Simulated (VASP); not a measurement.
# Pd3Cl in VASP: relaxation of the atoms with PBE

Aim: the relaxation of the atoms of Pd3Cl with PBE.

Program: VASP 6.6.1. These are calculated values, not measurements. Logs are shortened: lines on timing, memory, paths and dates and some standing lists are left out, and cuts for length are marked.

**1. The cell of the first run**

The cell holds a slab with vacuum, 4 atoms: a = 2.788 Å, b = 2.788 Å, c = 19.387 Å, α = 90.00°, β = 90.00°, γ = 90.00°.

**2. Relaxation of the atoms, PBE**

Contents of INCAR:

```
PREC = Accurate
ENCUT = 520
EDIFF = 1E-6
ISMEAR = 0
SIGMA = 0.1
LREAL = False
LASPH = True
NELM = 60
ALGO = Normal
ISIF = 2
LWAVE = False
LCHARG = False
LDIPOL = True
IDIPOL = 3
DIPOL = 0.5 0.5 0.356
GGA = PE
IBRION = 2
NSW = 36
EDIFFG = -0.025
```

Contents of KPOINTS:

```
regular mesh
0
Gamma
  10 10 1
```

Contents of POSCAR:

```
Pd3Cl
1.0
    2.7875943942      0.0000000000      0.0000000000
    0.0000000000      2.7875943942      0.0000000000
    0.0000000000      0.0000000000     19.3873314569
Pd Cl
3 1
Selective dynamics
Direct
    0.5000000000      0.5000000000      0.2063202978  F F F
    0.0000000000      0.0000000000      0.3065748042  F F F
    0.5000000000      0.5000000000      0.4068291438  F F F
    0.5000000000      1.0000000000      0.5039151402  F F T
```

Potentials or basis: VASP PAW PBE potentials, release 64 (Pd, Cl).

The run is started by

```sh
$ cat potpaw_PBE.64/Pd/POTCAR potpaw_PBE.64/Cl/POTCAR > POTCAR
$ mpirun -np 1 vasp_std > vasp.out
```

OUTCAR:

```text
PREC = Accurate
   ENCUT = 520
   EDIFF = 1E-6
   ISMEAR = 0
   LREAL = False
   LASPH = True
   NELM = 60
   ISIF = 2
   GGA = PE
   IBRION = 2
   NSW = 36
   EDIFFG = -0.025

 ion  position               nearest neighbor table
   1  0.500  0.500  0.206-   2 2.77   2 2.77   2 2.77   2 2.77
   2  0.000  0.000  0.307-   3 2.77   3 2.77   3 2.77   3 2.77   1 2.77   1 2.77   1 2.77   1 2.77

   3  0.500  0.500  0.407-   4 2.34   4 2.34   2 2.77   2 2.77   2 2.77   2 2.77
   4  0.500  0.000  0.504-   3 2.34   3 2.34

  LATTYP: Found a simple tetragonal cell.
 ALAT       =     2.7875943942
 C/A-ratio  =     6.9548609716

  Lattice vectors:

 A1 = (   2.7875943942,   0.0000000000,   0.0000000000)
 A2 = (   0.0000000000,   2.7875943942,   0.0000000000)
 A3 = (   0.0000000000,   0.0000000000,  19.3873314569)

Analysis of symmetry for initial positions (statically):
=====================================================================
 Subroutine PRICEL returns:
 Original cell was already a primitive cell.

 Routine SETGRP: Setting up the symmetry group for a
 simple tetragonal supercell.

 Subroutine GETGRP returns: Found  4 space group operations
 (whereof  4 operations were pure point group operations)
 out of a pool of 16 trial point group operations.

The static configuration has the point symmetry C_2v.

Analysis of symmetry for dynamics (positions and initial velocities):
=====================================================================
 Subroutine PRICEL returns:
 Original cell was already a primitive cell.

 Routine SETGRP: Setting up the symmetry group for a
 simple tetragonal supercell.

 Subroutine GETGRP returns: Found  4 space group operations
 (whereof  4 operations were pure point group operations)
 out of a pool of 16 trial point group operations.

The dynamic configuration has the point symmetry C_2v.

Analysis of constrained symmetry for selective dynamics:
=====================================================================
 Subroutine PRICEL returns:
 Original cell was already a primitive cell.

 Routine SETGRP: Setting up the symmetry group for a
 simple tetragonal supercell.

 Subroutine GETGRP returns: Found  4 space group operations
 (whereof  4 operations were pure point group operations)
 out of a pool of 16 trial point group operations.

The constrained configuration has the point symmetry C_2v.

 Subroutine INISYM returns: Found  4 space group operations
 (whereof  4 operations are pure point group operations),
 and found     1 'primitive' translations

----------------------------------------------------------------------------------------

                                     Primitive cell

  volume of cell :     150.6528

  direct lattice vectors                    reciprocal lattice vectors
     2.787594394  0.000000000  0.000000000     0.358732247  0.000000000  0.000000000
     0.000000000  2.787594394  0.000000000     0.000000000  0.358732247  0.000000000
     0.000000000  0.000000000 19.387331457     0.000000000  0.000000000  0.051580074

  length of vectors
     2.787594394  2.787594394 19.387331457     0.358732247  0.358732247  0.051580074

  position of ions in fractional coordinates (direct lattice)
     0.500000000  0.500000000  0.206320298
     0.000000000  0.000000000  0.306574804
     0.500000000  0.500000000  0.406829144
     0.500000000  0.000000000  0.503915140

  ion indices of the primitive-cell ions
   primitive index   ion index
                 1           1
                 2           2
                 3           3
                 4           4

[... 30 lines left out ...]
  0.000000  0.100000  0.000000      2.000000
  0.200000  0.000000  0.000000      2.000000
  0.000000  0.200000  0.000000      2.000000
  0.300000  0.000000  0.000000      2.000000
[... 16 lines left out ...]
 -0.200000  0.300000  0.000000      4.000000
  0.400000  0.200000  0.000000      4.000000
 [... further k-points ...]
   k-points           NKPTS =     36   k-points in BZ     NKDIM =     36   number of bands    NBANDS=     22
   number of dos      NEDOS =    301   number of ions     NIONS =      4
   total plane-waves  NPLWV =  82944
   dimension x,y,z NGX =    24 NGY =   24 NGZ =  144
   dimension x,y,z NGXF=    48 NGYF=   48 NGZF=  288
   ions per type =               3   1
   NGX,Y,Z   is equivalent  to a cutoff of  14.31, 14.31, 12.35 a.u.
   NGXF,Y,Z  is equivalent  to a cutoff of  28.63, 28.63, 24.70 a.u.
 SYSTEM =  unknown system
   PREC   = accura    normal or accurate (medium, high low for compatibility)
   ISTART =      0    job   : 0-new  1-cont  2-samecut
   ICHARG =      2    charge: 1-file 2-atom 10-const
   ISPIN  =      1    spin polarized calculation?
   LNONCOLLINEAR =      F non collinear calculations
   LSORBIT =      F    spin-orbit coupling
   LASPH  =      T    aspherical Exc in radial PAW
   ENCUT  =  520.0 eV  38.22 Ry    6.18 a.u.   5.18  5.18 36.05*2*pi/ulx,y,z
   NELM   =     60;   NELMIN=  2; NELMDL= -5     # of ELM steps
   EDIFF  = 0.1E-05   stopping-criterion for ELM
   LREAL  =      F    real-space projection
   EDIFFG = -.3E-01   stopping-criterion for IOM
   NSW    =     36    number of steps for IOM
   IBRION =      2    ionic relax: 0-MD 1-quasi-New 2-CG
   NFREE  =      1    steps in history (QN), initial steepest desc. (CG)
   ISIF   =      2    stress and relaxation
   ISYM   =      2    0-nonsym 1-usesym 2-fastsym
   POTIM  = 0.5000    time-step for ionic-motion
   TEBEG  =    0.0;   TEEND  =   0.0 temperature during run
   PSTRESS=    0.0 pullay stress
   NELECT =      37.0000    total number of electrons
   NUPDOWN=      -1.0000    fix difference up-down
   EMIN   =  10.00;   EMAX   =-10.00  energy-range for DOS
   EFERMI =   0.00;   METHOD = LEGACY
   ISMEAR =     0;   SIGMA  =   0.10  broadening in eV -4-tet -1-fermi 0-gaus
   EFERMI_NEDOS =   21; number of points for ismear=-14 and -15
   IALGO  =     38    algorithm
   IMIX   =      4    mixing-type and parameters
     AMIX     =   0.40;   BMIX     =  1.00
     AMIX_MAG =   1.60;   BMIX_MAG =  1.00
  volume/ion in A,a.u.               =      37.66       254.16
  Fermi-wavevector in a.u.,A,eV,Ry     =   1.025218  1.937382 14.300710  1.051073
  Thomas-Fermi vector in A             =   2.159047
   LORBIT       =      0    0 simple, 1 ext, 2 COOP (PROOUT), +10 PAW based schemes
   GGA     = PE    functional components
   LHFCALC =     F    Hartree Fock is set to
   AEXX    =    0.0000 exact exchange contribution
   IVDW    =     0    specifies the selected vdW correction
   LEPSILON=     F    determine dielectric tensor
   LRPA    =     F    only Hartree local field effects (RPA)
 conjugate gradient relaxation of ions
 non-spin polarized calculation
 Gauss-broadening in eV      SIGMA  =   0.10
  energy-cutoff  :      520.00
  volume of cell :      150.65
 maximum number of plane-waves:      4096
 NGX is ok and might be reduce to    24

 dipolmoment           0.000000      0.000000     -0.007690 electrons x Angstroem

--------------------------------------- Ionic step        1  -------------------------------------------

 number of electron      37.0000009 magnetization

 Free energy of the ion-electron system (eV)
  ---------------------------------------------------
  ext. energy  EPLUGINS =         0.00000000
  ---------------------------------------------------
  free energy    TOTEN  =       -16.40717058 eV

  energy without entropy =      -16.37337143  energy(sigma->0) =      -16.39027100

------------------------ aborting loop because EDIFF is reached ----------------------------------------

  FORCE on cell =-STRESS in cart. coord.  units (eV):
  Direction    XX          YY          ZZ          XY          YZ          ZX
  --------------------------------------------------------------------------------------
  -------------------------------------------------------------------------------------
  Total        2.3935187      3.2555323      1.5951203      0.0000000      0.0000000      0.0000000
  in kB       25.4548306     34.6222586     16.9639442      0.0000000      0.0000000      0.0000000
  external PRESSURE =      25.6803444 kB  Pullay stress =       0.0000000 kB
[... 27 lines left out ...]
 number of electron      37.0000009 magnetization

------------------------ aborting loop because EDIFF is reached ----------------------------------------

 vacuum level on the upper side and lower side of the slab       (xc-potential included)        -0.022        -0.432

  FORCE on cell =-STRESS in cart. coord.  units (eV):
  Direction    XX          YY          ZZ          XY          YZ          ZX
  --------------------------------------------------------------------------------------
  -------------------------------------------------------------------------------------
  Total        2.2205522      2.8834889      1.1427856      0.0000000      0.0000000      0.0000000
  in kB       23.6153494     30.6656137     12.1534096      0.0000000      0.0000000      0.0000000
  external PRESSURE =      22.1447909 kB  Pullay stress =       0.0000000 kB
[... 63 lines left out ...]
--------------------------------------- Ionic step        4  -------------------------------------------

 number of electron      37.0000009 magnetization

 dipolmoment           0.000000      0.000000      0.024495 electrons x Angstroem

 Free energy of the ion-electron system (eV)
  ---------------------------------------------------
  ext. energy  EPLUGINS =         0.00000000
  ---------------------------------------------------
  free energy    TOTEN  =       -16.43627266 eV

  energy without entropy =      -16.39865747  energy(sigma->0) =      -16.41746507

 E-fermi :   0.3420     XC(G=0):  -5.8810

 val. band max:        0.3374891176   @ k =  -0.1000   0.2000   0.0000
 cond. band min:       0.3433600125   @ k =  -0.1000   0.5000   0.0000
 fundamental gap:      0.0058708949
 Fermi energy:         0.3420071754

 k-point     1 :       0.0000    0.0000    0.0000
  band No.  band energies     occupation
      1     -16.3809      2.00000
      2      -6.1337      2.00000
      3      -5.0530      2.00000
      4      -4.3390      2.00000
      5      -4.1390      2.00000
      6      -3.6355      2.00000
[... 589 lines left out ...]
     21       3.3961      0.00000
     22       5.5375      0.00000

 [... further k-points ...]

------------------------ aborting loop because EDIFF is reached ----------------------------------------

 vacuum level on the upper side and lower side of the slab       (xc-potential included)         0.200        -0.374

  FORCE on cell =-STRESS in cart. coord.  units (eV):
  Direction    XX          YY          ZZ          XY          YZ          ZX
  --------------------------------------------------------------------------------------
  -------------------------------------------------------------------------------------
  Total        1.8550241      2.1889851      0.2874989      0.0000000      0.0000000      0.0000000
  in kB       19.7279946     23.2796363      3.0575220      0.0000000      0.0000000      0.0000000
  external PRESSURE =      15.3550510 kB  Pullay stress =       0.0000000 kB
[... 19 lines left out ...]
  FREE ENERGIE OF THE ION-ELECTRON SYSTEM (eV)
  ---------------------------------------------------
  free  energy   TOTEN  =       -16.4362726646 eV

  energy  without entropy=      -16.3986574748  energy(sigma->0) =      -16.41746507

 reached required accuracy - stopping structural energy minimisation

 vacuum level on the upper side and lower side of the slab         5.864         5.277
```

Wall time 14 min (1 thread of Intel Xeon (Emerald Rapids), shared host); peak memory 0.35 GiB.

Results:

| Quantity | Value |
| --- | --- |
| Free energy | -16.4363 eV |
| Energy gained by relaxing | 7.3 meV/atom |
| Ionic steps | 4 |
| Band gap on the k mesh | zero (an odd number of electrons rules out a gap without spin polarisation) |

Step by step:
```csv
step,energy change (eV),largest force on free atoms (eV/Å),pressure (GPa)
1,0.0000,0.6429,2.57
2,-0.0162,0.4098,2.21
3,-0.0289,0.0467,1.47
4,-0.0291,0.0045,1.54
```

Final structure:
```xyz
4
Lattice="2.7876 0.0000 0.0000 0.0000 2.7876 0.0000 0.0000 0.0000 19.3873" Properties=species:S:1:pos:R:3 pbc="T T T"
Pd    1.3938    1.3938    4.0000
Pd    0.0000    0.0000    5.9437
Pd    1.3938    1.3938    7.8873
Cl    1.3938    0.0000    9.8677
```
